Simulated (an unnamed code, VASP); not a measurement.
**B7P in VASP and in the unnamed code**

```
B P
1.0
     0.00000    2.99418    2.99418
     2.99418    0.00000    2.99418
     2.99418    2.99418    0.00000
B P
7 1
Direct
  0.50000 0.50000 0.50000
  0.50000 0.00000 0.00000
  0.50000 0.00000 0.50000
  0.00000 0.50000 0.50000
  0.00000 0.50000 0.00000
  0.50000 0.50000 0.00000
  0.00000 0.00000 0.50000
  0.00000 0.00000 0.00000
```

Change from the starting cell: species swapped into the CuPt7 type (Fm-3m, No. 225).

Alike in both runs: task relaxation of cell and atoms; functional PBE; k mesh 12 × 12 × 12; occupations gaussian, width 0.1 eV; no spin polarisation.

```csv
,VASP,unnamed code
version,VASP 6.6.1,unnamed code
potentials or method,"VASP PAW PBE potentials, release 64 (B, P)","scalar-relativistic, plane waves, PAW"
plane-wave cutoff (eV),600,420
valence electrons in the cell,26,26
```

The unnamed code gave:

| Property | Result |
| --- | --- |
| gap on the k mesh at the Fermi level, each at its own relaxed structure (eV) | none |
| relaxed volume (Å³/atom) | 6.73 |
| relaxed length of the cell vector where the two differ most in proportion (Å) | 4.238 |

Problem. Which values does VASP return?

Solution. gap on the k mesh at the Fermi level, each at its own relaxed structure (eV): none; relaxed volume (Å³/atom): 6.71; relaxed length of the cell vector where the two differ most in proportion (Å): 4.234.

A gap of «none» marks a metal or a gap that the smearing closes.

Noted on VASP's run: the relaxation stopped at its first step, so nothing moved.

How long it took:

|  | VASP | unnamed code |
| --- | --- | --- |
| wall time | not given | 12 s |
| run on | 1 core | 1 thread |
| processor | Intel Xeon Platinum 8259CL (Skylake/Cascade Lake) | Intel Xeon 6975P-C (Granite Rapids) |
| launch command | `mpirun -np 1 vasp_std > vasp.out` | `dft run input.yaml --threads 1 --pin off --max-ram 2048MiB --backend cpu --events-out ev --progress --plain --runs-dir out` |

Each time is that of a single run on a shared host, so it is rough. The unnamed code's time covers its whole relaxation, of 4 steps. The unnamed code was a development build. These times show the scale of the cost.
